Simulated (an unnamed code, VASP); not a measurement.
**One calculation of LuGaN2, two programs**

```xyz
4
Lattice="1.6090 0.9290 5.0496 -1.6090 0.9290 5.0496 0.0000 -1.8579 5.0496" Properties=species:S:1:pos:R:3 pbc="T T T"
Ga    1.6090    0.9290    5.0496
Lu    0.0000    0.0000    7.5745
N     0.0000    0.0000    3.8762
N     0.0000    0.0000   11.2727
```

Alike in both runs: task single point; functional PBE; k mesh 8 × 8 × 8; no spin polarisation.

|  | VASP | unnamed code |
| --- | --- | --- |
| version | VASP 6.6.1 | unnamed code |
| potentials or method | VASP PAW PBE potentials, release 64 (Ga_d, Lu, N) | plane waves, PAW |
| plane-wave cutoff (eV) | 520 | 420 |
| occupations | gaussian, width 0.01 eV | fixed |
| valence electrons in the cell | 48 | 48 |

```csv
,VASP,unnamed code,unnamed code less VASP
gap on the k mesh at the Fermi level (eV),1.51,1.52,+0.005
pressure (GPa),7.0,6.0,-0.96
"traceless stress, the component that is largest in VASP (GPa)",-0.24,-0.19,+0.056
rms of the force components (eV/Å),0.055,0.038,-0.0172
```

Atom by atom the forces differ by 0.017 eV/Å (rms over components).

Neither program's run includes spin-orbit coupling.

Cost of the runs:

|  | VASP | unnamed code |
| --- | --- | --- |
| wall time | not given | 2.4 s |
| run on | 1 core | 2 threads |
| processor | Intel Xeon 6975P-C (Granite Rapids) | Arm Neoverse V2 |
| launch command | `mpirun -np 1 vasp_std > vasp.out` | `dft run input.yaml --threads 2 --pin off --max-ram 2764MiB --backend cpu --events-out ev --progress --plain --runs-dir out` |

Each run was timed once on a shared host, so it is rough. A run may also have computed things that aren't shown. The unnamed code was a development build. These times show the scale of the cost.
